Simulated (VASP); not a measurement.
Input of a VASP 6.6.1 run:

File INCAR:

```
PREC     = Accurate       # precision mode
ENCUT    = 400            # plane-wave cutoff, eV
EDIFF    = 1E-6           # SCF threshold, eV
ISMEAR   = 0              # smearing method
SIGMA    = 0.01           # smearing width, eV
LREAL    = False          # projectors in reciprocal space
LASPH    = True           # aspherical terms in the spheres
NELM     = 120            # most SCF steps
ALGO     = Normal         # electronic algorithm
ISIF     = 2              # what is computed and relaxed
LWAVE    = False          # write WAVECAR
LCHARG   = False          # write CHGCAR
LDIPOL   = True         
IDIPOL   = 3            
DIPOL    = 0.5 0.5 0.299
GGA      = PE             # functional
NBANDS   = 16             # bands
GGA_COMPAT= False        
NELMDL   = -8
```

File KPOINTS:

```
regular mesh
0
Gamma
  12 12 1
```

The input POSCAR:

```
AsSI
1.0
    3.7236653866      0.0000000000      0.0000000000
   -1.8618326933      3.2247888200      0.0000000000
    0.0000000000      0.0000000000     30.0900934408
As S I
1 1 1
Direct
    0.3333333333      0.6666666667      0.3077237435
    0.6666666667      0.3333333333      0.3538029995
    0.6666666667      0.3333333333      0.2357785463
```

Potentials or basis: VASP PAW PBE potentials, release 64 (As, S, I).

Command:

```bash
$ cat potpaw_PBE.64/As/POTCAR potpaw_PBE.64/S/POTCAR potpaw_PBE.64/I/POTCAR > POTCAR
$ mpirun -np 1 vasp_std > vasp.out
```

(1) What does it give for the largest force?

(2) Estimate the band gap on the k mesh.

Results:

(1) 0.094 eV/Å.

(2) 0.54 eV (least direct gap 1.30 eV).

Caveat: semilocal functionals underestimate gaps, and a narrow one can read as zero; spin-orbit coupling is left out, which moves the levels of the heavy elements.

The PBE single point behind this (3 atoms in its input) took 6 min of wall time on one MPI rank of Intel Xeon (Emerald Rapids). The host was shared with other jobs, which can slow a run.
